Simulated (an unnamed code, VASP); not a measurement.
**Two plane-wave programs on AlN**

Contents of INCAR:

```
PREC = Accurate
ENCUT = 520
EDIFF = 1E-8
ISMEAR = -1
SIGMA = 0.01
LREAL = False
LASPH = True
NELM = 120
ALGO = Normal
ISIF = 2
LWAVE = False
LCHARG = False
LEFG = True
NBANDS = 11
GGA_COMPAT = False
```

File KPOINTS:

```
Automatic mesh
0
Gamma
  12 12 12
```

POSCAR

```
AlN
1.0
    0.0000000000      1.9384400000      1.9780000000
    1.9384400000      0.0000000000      1.9780000000
    1.9384400000      1.9384400000      0.0000000000
Al N
1 1
Direct
    0.0000000000      0.0000000000      0.0000000000
    0.5000000000      0.5000000000      0.5000000000
```

Input for the unnamed code:

```yaml
crystal:
  lattice:
    - [0.0, 1.93844, 1.978]
    - [1.93844, 0.0, 1.978]
    - [1.93844, 1.93844, 0.0]
  atoms:
    - { symbol: Al, position: [0.0, 0.0, 0.0] }
    - { symbol: "N", position: [0.5, 0.5, 0.5] }
kpoints:
  mp_grid: { grid: [12, 12, 12] }
scf:
  occupations: { method: fermi_dirac, width: 0.01 }
hamiltonian:
  xc: lda
  pseudopotentials: { kind: paw }
output:
  forces: true
  stress: true
  eigenvalues: true
  efg: { contact_densities: true }
```

Change from the starting cell: equal xx and yy strain of -2 %, PAW files.

Alike in both runs: task electric field gradients; functional LDA; k mesh 12 × 12 × 12; occupations fermi-dirac, width 0.01 eV; no spin polarisation.

|  | VASP | unnamed code |
| --- | --- | --- |
| version | VASP 6.6.1 | unnamed code |
| potentials or method | VASP PAW LDA potentials, release 64 (Al, N) | PAW with the unnamed code's default frozen-core files, scalar-relativistic |
| plane-wave cutoff (eV) | 520 | 420 |
| valence electrons in the cell | 8 | 8 |

```tsv
	VASP	unnamed code	unnamed code less VASP
gap on the k mesh at the Fermi level (eV)	4.83	4.83	+0.003
pressure (GPa)	27.8	26.9	-0.99
traceless stress, the component that is largest in VASP (GPa)	-6.48	-6.29	+0.187
size of Vzz on the site where it differs most (V/Å²)	8.8	8.1	-0.74
```

LDA's correlation is that of Perdew and Zunger in VASP and of Perdew and Wang (1992) in the unnamed code.

Run times:

- unnamed code: 1.8 s of wall time on 1 thread of an Arm Neoverse V2, started by `dft run input.yaml --threads 1 --pin off --max-ram 3072MiB --backend cpu --events-out ev --progress --plain --runs-dir out`.

Each time is that of a single run on a host shared with other jobs, which can slow it. A time includes anything else that the run computed. The unnamed code was a development build.
